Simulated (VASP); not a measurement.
A run of VASP 6.6.1 is set up as follows.

File POSCAR:

```
C
1.0
    2.4551590381      0.0000000000      0.0000000000
   -1.2275795191      2.1262300973      0.0000000000
    0.0000000000      0.0000000000     24.8674082319
C
2
Direct
    0.3333333333      0.6666666667      0.7325324796
    1.0000000000      0.0000000000      0.7325440277
```

File INCAR.step1:

```
SYSTEM = C
PREC = Accurate
ENCUT = 580
ISMEAR = 0
SIGMA = 0.04
LREAL = .FALSE.
LASPH = .TRUE.
NELM = 120
LDIPOL = .TRUE.
IDIPOL = 3
DIPOL = 0.5 0.5 0.733
NBANDS = 11
GGA = PE
ALGO = Normal
EDIFF = 1E-5
LWAVE = .TRUE.
LCHARG = .FALSE.
GGA_COMPAT = .FALSE.
NELMDL = -8
```

File INCAR.step2:

```
SYSTEM = C
PREC = Accurate
ENCUT = 580
EDIFF = 1E-6
ISMEAR = 0
SIGMA = 0.04
LREAL = .FALSE.
LASPH = .TRUE.
NELM = 120
ALGO = Normal
ISIF = 2
LWAVE = .FALSE.
LCHARG = .TRUE.
LDIPOL = .TRUE.
IDIPOL = 3
DIPOL = 0.5 0.5 0.733
METAGGA = R2SCAN
LMIXTAU = .TRUE.
LUSE_VDW = .TRUE.
IVDW_NL = 2
BPARAM = 11.95
CPARAM = 0.0093
LELF = .TRUE.
LVHAR = .TRUE.
LVACPOTAV = .TRUE.
NBANDS = 11
ISTART = 1
GGA_COMPAT = .FALSE.
```

The input KPOINTS:

```
Automatic mesh
0
G
  18 18 1
  0 0 0
```

Potentials or basis: VASP PAW PBE potentials, release 64 (C).

Command:

```console
$ cat potpaw_PBE.64/C/POTCAR > POTCAR
$ cp INCAR.step1 INCAR
$ mpirun -np 1 vasp_std > vasp.out
$ cp INCAR.step2 INCAR
$ mpirun -np 1 vasp_std > vasp.out
```

**Question.** What does it give for the band gap on the k mesh?

**Answer.** Zero (filled and empty bands touch).

**Question.** What does it give for the largest force?

**Answer.** 0.005 eV/Å.

Forces on the atoms (eV/Å):
```
C    0.000  0.000  0.005
C    0.000  0.000 -0.005
```

Caveat: the PAW data sets were made with another functional, which shifts forces and pressure a little.

Cost: the VASP run behind this (2 atoms in its input) took 8 min on one MPI rank of Intel Xeon 8481C. The host was shared with other jobs, which can slow a run.
